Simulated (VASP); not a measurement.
# Co (P6/mmm) in VASP: notebook

Runs on Co. Level: PBEsol. Tasks: single point.

Program: VASP 6.6.1. These are calculated values, not measurements. Logs are shortened: lines on timing, memory, paths and dates and some standing lists are left out, and cuts for length are marked.

### Step 1. The cell of the first run

It takes space group P6/mmm (No. 191, hexagonal). Conventional cell: a = 3.803 Å, b = 3.803 Å, c = 2.329 Å, α = 90.00°, β = 90.00°, γ = 120.00°. Within 3.1 Å of Co (site symmetry 6/mmm) lie 14 Co at 2.33 to 2.49 Å. Within 2.9 Å of Co (site symmetry -6m2) lie 11 Co at 2.20 to 2.49 Å.

This isn't the form of Co at room conditions, which is hcp.

### Step 2. Single point, PBEsol (9.72 Å³/atom)

INCAR

```
SYSTEM = Co
  PREC = Accurate
  ENCUT = 520
  EDIFF = 1E-7
  ISMEAR = -1
  SIGMA = 0.1
  LREAL = .False.
  LASPH = .True.
  NELM = 100
  ALGO = Normal
  ISIF = 2
  LWAVE = .False.
  LCHARG = .True.
  GGA = PS
  LELF = .True.
  LVHAR = .True.
  NBANDS = 20
```

KPOINTS

```
regular mesh
0
Gamma
  11 11 15
  0 0 0
```

POSCAR

```
Co
1.0
    3.8027908595      0.0000000000      0.0000000000
   -1.9013954298      3.2933134896      0.0000000000
    0.0000000000      0.0000000000      2.3292078296
Co
3
Direct
    0.0000000000      1.0000000000      0.0000000000
    0.3333333333      0.6666666667      0.5000000000
    0.6666666667      0.3333333333      0.5000000000
```

Potentials or basis: VASP PAW PBE potentials, release 64 (Co).

Launch:

```sh
$ cat potpaw_PBE.64/Co/POTCAR > POTCAR
$ mpirun -np 1 vasp_std > vasp.out
```

OUTCAR:

```text
SYSTEM = Co
   PREC = Accurate
   ENCUT = 520
   EDIFF = 1E-7
   ISMEAR = -1
   LREAL = .False.
   LASPH = .True.
   NELM = 100
   ISIF = 2
   GGA = PS

 ion  position               nearest neighbor table
   1  0.000  0.000  0.000-   2 2.49   3 2.49   2 2.49   3 2.49   3 2.49   3 2.49   2 2.49   2 2.49
                             3 2.49   3 2.49   2 2.49   2 2.49
   2  0.333  0.667  0.500-   3 2.20   3 2.20   3 2.20   1 2.49   1 2.49   1 2.49   1 2.49   1 2.49
                             1 2.49
   3  0.667  0.333  0.500-   2 2.20   2 2.20   2 2.20   1 2.49   1 2.49   1 2.49   1 2.49   1 2.49
                             1 2.49

  LATTYP: Found a hexagonal cell.
 ALAT       =     3.8027908595
 C/A-ratio  =     0.6124995867

  Lattice vectors:

 A1 = (   3.8027908595,   0.0000000000,   0.0000000000)
 A2 = (  -1.9013954298,   3.2933134896,   0.0000000000)
 A3 = (   0.0000000000,   0.0000000000,   2.3292078296)

Analysis of symmetry for initial positions (statically):
=====================================================================
 Subroutine PRICEL returns:
 Original cell was already a primitive cell.

 Routine SETGRP: Setting up the symmetry group for a
 hexagonal supercell.

 Subroutine GETGRP returns: Found 24 space group operations
 (whereof 24 operations were pure point group operations)
 out of a pool of 24 trial point group operations.

The static configuration has the point symmetry D_6h.

Analysis of symmetry for dynamics (positions and initial velocities):
=====================================================================
 Subroutine PRICEL returns:
 Original cell was already a primitive cell.

 Routine SETGRP: Setting up the symmetry group for a
 hexagonal supercell.

 Subroutine GETGRP returns: Found 24 space group operations
 (whereof 24 operations were pure point group operations)
 out of a pool of 24 trial point group operations.

The dynamic configuration has the point symmetry D_6h.

 Subroutine INISYM returns: Found 24 space group operations
 (whereof 24 operations are pure point group operations),
 and found     1 'primitive' translations

----------------------------------------------------------------------------------------

                                     Primitive cell

  volume of cell :      29.1705

  direct lattice vectors                    reciprocal lattice vectors
     3.802790859  0.000000000  0.000000000     0.262964764  0.151822777  0.000000000
    -1.901395430  3.293313490  0.000000000     0.000000000  0.303645554  0.000000000
     0.000000000  0.000000000  2.329207830     0.000000000  0.000000000  0.429330516

  length of vectors
     3.802790859  3.802790860  2.329207830     0.303645554  0.303645554  0.429330516

  position of ions in fractional coordinates (direct lattice)
     0.000000000  0.000000000  0.000000000
     0.333333333  0.666666667  0.500000000
     0.666666667  0.333333333  0.500000000

  ion indices of the primitive-cell ions
   primitive index   ion index
                 1           1
                 2           2
                 3           3

----------------------------------------------------------------------------------------

 KPOINTS: regular mesh

Automatic generation of k-mesh.
 Grid dimensions read from file:
 generate k-points for:   11   11   15

 Generating k-lattice:

  Cartesian coordinates                     Fractional coordinates (reciprocal lattice)
     0.023905888  0.013802071  0.000000000     0.090909091  0.000000000  0.000000000
     0.000000000  0.027604141  0.000000000     0.000000000  0.090909091  0.000000000
     0.000000000  0.000000000  0.028622034     0.000000000  0.000000000  0.066666667

  Length of vectors
     0.027604141  0.027604141  0.028622034

  Shift w.r.t. Gamma in fractional coordinates (k-lattice)
     0.000000000  0.000000000  0.000000000

 Subroutine IBZKPT returns following result:
 ===========================================

 Found    128 irreducible k-points:

 Following reciprocal coordinates:
            Coordinates               Weight
  0.000000  0.000000  0.000000      1.000000
  0.090909 -0.000000  0.000000      6.000000
  0.181818 -0.000000  0.000000      6.000000
  0.272727 -0.000000  0.000000      6.000000
  0.363636 -0.000000  0.000000      6.000000
  0.454545 -0.000000  0.000000      6.000000
[... 16 lines left out ...]
  0.090909  0.090909  0.066667     12.000000
  0.181818  0.090909  0.066667     24.000000
 [... further k-points ...]
   k-points           NKPTS =    128   k-points in BZ     NKDIM =    128   number of bands    NBANDS=     20
   number of dos      NEDOS =    301   number of ions     NIONS =      3
   total plane-waves  NPLWV =  14112
   dimension x,y,z NGX =    28 NGY =   28 NGZ =   18
   dimension x,y,z NGXF=    56 NGYF=   56 NGZF=   36
   ions per type =               3
   NGX,Y,Z   is equivalent  to a cutoff of  12.24, 12.24, 12.85 a.u.
   NGXF,Y,Z  is equivalent  to a cutoff of  24.48, 24.48, 25.69 a.u.
 SYSTEM =  Co
   PREC   = accura    normal or accurate (medium, high low for compatibility)
   ISTART =      0    job   : 0-new  1-cont  2-samecut
   ICHARG =      2    charge: 1-file 2-atom 10-const
   ISPIN  =      1    spin polarized calculation?
   LNONCOLLINEAR =      F non collinear calculations
   LSORBIT =      F    spin-orbit coupling
   LASPH  =      T    aspherical Exc in radial PAW
   ENCUT  =  520.0 eV  38.22 Ry    6.18 a.u.   7.07  7.07  4.33*2*pi/ulx,y,z
   NELM   =    100;   NELMIN=  2; NELMDL= -5     # of ELM steps
   EDIFF  = 0.1E-06   stopping-criterion for ELM
   LREAL  =      F    real-space projection
   EDIFFG = 0.1E-05   stopping-criterion for IOM
   NSW    =      0    number of steps for IOM
   IBRION =     -1    ionic relax: 0-MD 1-quasi-New 2-CG
   NFREE  =      0    steps in history (QN), initial steepest desc. (CG)
   ISIF   =      2    stress and relaxation
   ISYM   =      2    0-nonsym 1-usesym 2-fastsym
   POTIM  = 0.5000    time-step for ionic-motion
   TEBEG  =    0.0;   TEEND  =   0.0 temperature during run
   PSTRESS=    0.0 pullay stress
   NELECT =      27.0000    total number of electrons
   NUPDOWN=      -1.0000    fix difference up-down
   EMIN   =  10.00;   EMAX   =-10.00  energy-range for DOS
   EFERMI =   0.00;   METHOD = LEGACY
   ISMEAR =    -1;   SIGMA  =   0.10  broadening in eV -4-tet -1-fermi 0-gaus
   EFERMI_NEDOS =   21; number of points for ismear=-14 and -15
   IALGO  =     38    algorithm
   IMIX   =      4    mixing-type and parameters
     AMIX     =   0.40;   BMIX     =  1.00
     AMIX_MAG =   1.60;   BMIX_MAG =  1.00
  volume/ion in A,a.u.               =       9.72        65.62
  Fermi-wavevector in a.u.,A,eV,Ry     =   1.595444  3.014952 34.632825  2.545441
  Thomas-Fermi vector in A             =   2.693361
   LORBIT       =      0    0 simple, 1 ext, 2 COOP (PROOUT), +10 PAW based schemes
   GGA     = PS    functional components
   LHFCALC =     F    Hartree Fock is set to
   AEXX    =    0.0000 exact exchange contribution
   IVDW    =     0    specifies the selected vdW correction
   LEPSILON=     F    determine dielectric tensor
   LRPA    =     F    only Hartree local field effects (RPA)
 non-spin polarized calculation
  energy-cutoff  :      520.00
  volume of cell :       29.17
 maximum number of plane-waves:       797
   NGX = 15   NGY = 15   NGZ =  9

 number of electron      27.0000007 magnetization

 Free energy of the ion-electron system (eV)
  ---------------------------------------------------
  ext. energy  EPLUGINS =         0.00000000
  ---------------------------------------------------
  free energy    TOTEN  =       -22.33393365 eV

  energy without entropy =      -22.06279581  energy(sigma->0) =      -22.19836473

 E-fermi :  11.7221     XC(G=0): -14.2479

 val. band max:       11.7213154241   @ k =   0.3636   0.0909   0.4667
 cond. band min:      11.7229936512   @ k =   0.1818  -0.0000   0.2000
 fundamental gap:      0.0016782271
 Fermi energy:        11.7221374612

 k-point     1 :       0.0000    0.0000    0.0000
  band No.  band energies     occupation
      1       2.1220      2.00000
      2       7.0327      2.00000
      3       8.4856      2.00000
      4       8.4856      2.00000
      5       8.4869      2.00000
      6       8.4869      2.00000
[... 12 lines left out ...]
     19      19.2015      0.00000
     20      19.2015      0.00000

 k-point     2 :       0.0909   -0.0000    0.0000
  band No.  band energies     occupation
      1       2.2491      2.00000
      2       7.0500      2.00000
      3       8.0893      2.00000
      4       8.2584      2.00000
      5       8.5485      2.00000
      6       8.8451      2.00000
[... 12 lines left out ...]
     19      20.1424      0.00000
     20      20.7914      0.00000

 k-point     3 :       0.1818   -0.0000    0.0000
  band No.  band energies     occupation
      1       2.6239      2.00000
      2       7.0369      2.00000
      3       7.6838      2.00000
      4       8.1534      2.00000
      5       8.2771      2.00000
      6       9.0722      2.00000
[... 12 lines left out ...]
     19      20.2070      0.00000
     20      22.4811      0.00000

 k-point     4 :       0.2727   -0.0000    0.0000
  band No.  band energies     occupation
      1       3.2256      2.00000
      2       6.8161      2.00000
      3       7.4041      2.00000
      4       7.9990      2.00000
      5       8.1550      2.00000
      6       8.9925      2.00000
[... 12 lines left out ...]
     19      20.1341      0.00000
     20      24.2569      0.00000

 k-point     5 :       0.3636   -0.0000    0.0000
  band No.  band energies     occupation
      1       4.0154      2.00000
      2       6.4819      2.00000
      3       6.8712      2.00000
      4       8.0636      2.00000
      5       8.2326      2.00000
      6       8.8164      2.00000
[... 12 lines left out ...]
     19      20.0828      0.00000
     20      26.1140      0.00000

 k-point     6 :       0.4545   -0.0000    0.0000
  band No.  band energies     occupation
      1       4.9251      2.00000
      2       5.8658      2.00000
      3       6.4714      2.00000
      4       8.3042      2.00000
      5       8.3219      2.00000
      6       8.5757      2.00000
[... 12 lines left out ...]
     19      20.0606      0.00000
     20      28.0402      0.00000

 k-point     7 :       0.0909    0.0909    0.0000
  band No.  band energies     occupation
      1       2.5000      2.00000
      2       7.0556      2.00000
      3       7.8563      2.00000
      4       7.9379      2.00000
      5       8.6699      2.00000
      6       8.8794      2.00000
[... 12 lines left out ...]
     19      20.9922      0.00000
     20      21.0413      0.00000
[... 277 lines left out ...]
 k-point    20 :       0.2727   -0.0000    0.0667
  band No.  band energies     occupation
      1       3.3519      2.00000
      2       6.8986      2.00000
      3       7.4684      2.00000
      4       7.9952      2.00000
      5       8.1417      2.00000
      6       9.0629      2.00000
[... 12 lines left out ...]
     19      20.1573      0.00000
     20      24.3674      0.00000

 k-point    21 :       0.3636   -0.0000    0.0667
  band No.  band energies     occupation
      1       4.1341      2.00000
      2       6.5684      2.00000
      3       6.9432      2.00000
      4       8.0872      2.00000
      5       8.2255      2.00000
      6       8.8800      2.00000
[... 12 lines left out ...]
     19      20.0975      0.00000
     20      26.2215      0.00000

 k-point    22 :       0.4545   -0.0000    0.0667
  band No.  band energies     occupation
      1       5.0337      2.00000
      2       5.9632      2.00000
      3       6.5478      2.00000
      4       8.3166      2.00000
      5       8.3452      2.00000
      6       8.6280      2.00000
[... 12 lines left out ...]
     19      20.0717      0.00000
     20      28.1453      0.00000

 k-point    23 :       0.0909    0.0909    0.0667
  band No.  band energies     occupation
      1       2.6326      2.00000
      2       7.1497      2.00000
      3       7.8586      2.00000
      4       7.9194      2.00000
      5       8.6753      2.00000
      6       8.7959      2.00000
[... 12 lines left out ...]
     19      21.0695      0.00000
     20      21.1207      0.00000

 k-point    24 :       0.1818    0.0909    0.0667
  band No.  band energies     occupation
      1       3.1162      2.00000
      2       7.0197      2.00000
      3       7.5246      2.00000
      4       7.8486      2.00000
      5       8.5142      2.00000
      6       9.0277      2.00000
[... 12 lines left out ...]
     19      20.8675      0.00000
     20      22.5638      0.00000

 [... further k-points ...]
[... 5 lines left out ...]
  --------------------------------------------------------------------------------------
  -------------------------------------------------------------------------------------
  Total        1.9944436      1.9944436      1.9463299     -0.0000000      0.0000000     -0.0000000
  in kB      109.5439994    109.5439994    106.9013720     -0.0000000      0.0000000     -0.0000000
  external PRESSURE =     108.6631236 kB  Pullay stress =       0.0000000 kB

 VOLUME and BASIS-vectors are now :
 -----------------------------------------------------------------------------
  energy-cutoff  :      520.00
  volume of cell :       29.17
      direct lattice vectors                 reciprocal lattice vectors
     3.802790859  0.000000000  0.000000000     0.262964764  0.151822777  0.000000000
    -1.901395430  3.293313490  0.000000000     0.000000000  0.303645554  0.000000000
     0.000000000  0.000000000  2.329207830     0.000000000  0.000000000  0.429330516

 POSITION                                       TOTAL-FORCE (eV/Angst)
 -----------------------------------------------------------------------------------
      0.00000      0.00000      0.00000         0.000000      0.000000      0.000000
     -0.00000      2.19554      1.16460         0.000000     -0.000000      0.000000
      1.90140      1.09777      1.16460        -0.000000      0.000000      0.000000
 -----------------------------------------------------------------------------------
    total drift:                                0.000000      0.000000     -0.000000

  FREE ENERGIE OF THE ION-ELECTRON SYSTEM (eV)
  ---------------------------------------------------
  free  energy   TOTEN  =       -22.3339336478 eV

  energy  without entropy=      -22.0627958059  energy(sigma->0) =      -22.19836473
```

It took 57 s on 1 thread of Intel Xeon 6975P-C (Granite Rapids), shared host; peak memory 0.18 GiB.

What came out:

- Free energy: -22.3339 eV
- Pressure: 10.9 GPa
- Band gap on the k mesh: zero (an odd number of electrons rules out a gap without spin polarisation)

Caveat: the cell stands under pressure; the PAW data sets were made with another functional, which shifts forces and pressure a little; the run has no spin polarisation. Spin polarisation is off, so any magnetic state and its effect on volume and gap are missing.

### Step 3. Single point, PBEsol (10.13 Å³/atom)

This run uses another cell than the first one, of 10.13 Å³/atom.

INCAR

```
ALGO = Normal
EDIFF = 1E-6
ENCUT = 520
GGA = PS
ISIF = 2
ISMEAR = -1
LASPH = True
LCHARG = False
LREAL = False
LWAVE = False
NBANDS = 20
NELM = 100
PREC = Accurate
SIGMA = 0.1
```

KPOINTS

```
k-points
0
Gamma
  11 11 15
```

POSCAR

```
Co
1.0
    3.8548903590      0.0000000000      0.0000000000
   -1.9274451795      3.3384329797      0.0000000000
    0.0000000000      0.0000000000      2.3611187515
Co
3
Direct
    0.0000000000      1.0000000000      0.0000000000
    0.3333333333      0.6666666667      0.5000000000
    0.6666666667      0.3333333333      0.5000000000
```

Potentials or basis: VASP PAW PBE potentials, release 64 (Co).

Launch:

```sh
$ cat potpaw_PBE.64/Co/POTCAR > POTCAR
$ mpirun -np 1 vasp_std > vasp.out
```

Wall time 45 s (1 thread of Intel Xeon 6975P-C (Granite Rapids), shared host); peak memory 0.19 GiB.

It converged, with:

| Property | Result |
| --- | --- |
| Free energy | -22.3695 eV |
| Pressure | -0.8 GPa |
| Band gap on the k mesh | zero (an odd number of electrons rules out a gap without spin polarisation) |

Stress tensor (GPa, compression positive):
```
-0.98  0.00  0.00
 0.00 -0.98  0.00
 0.00  0.00 -0.60
```

Levels at points of the mesh, in eV from the Fermi level:
| k point | band 10 | band 11 | band 12 | band 13 | band 14 | band 15 | band 16 | band 17 | band 18 | band 19 |
| --- | --- | --- | --- | --- | --- | --- | --- | --- | --- | --- |
| (0.00, 0.00, 0.00) | -1.63 | -1.02 | -1.02 | -0.99 | -0.99 | 0.48 | 0.48 | 7.21 | 7.21 | 7.24 |

Caveat: the PAW data sets were made with another functional, which shifts forces and pressure a little; the run has no spin polarisation. Spin polarisation is off, so any magnetic state and its effect on volume and gap are missing.

(Part 1 of 2 ends here.)
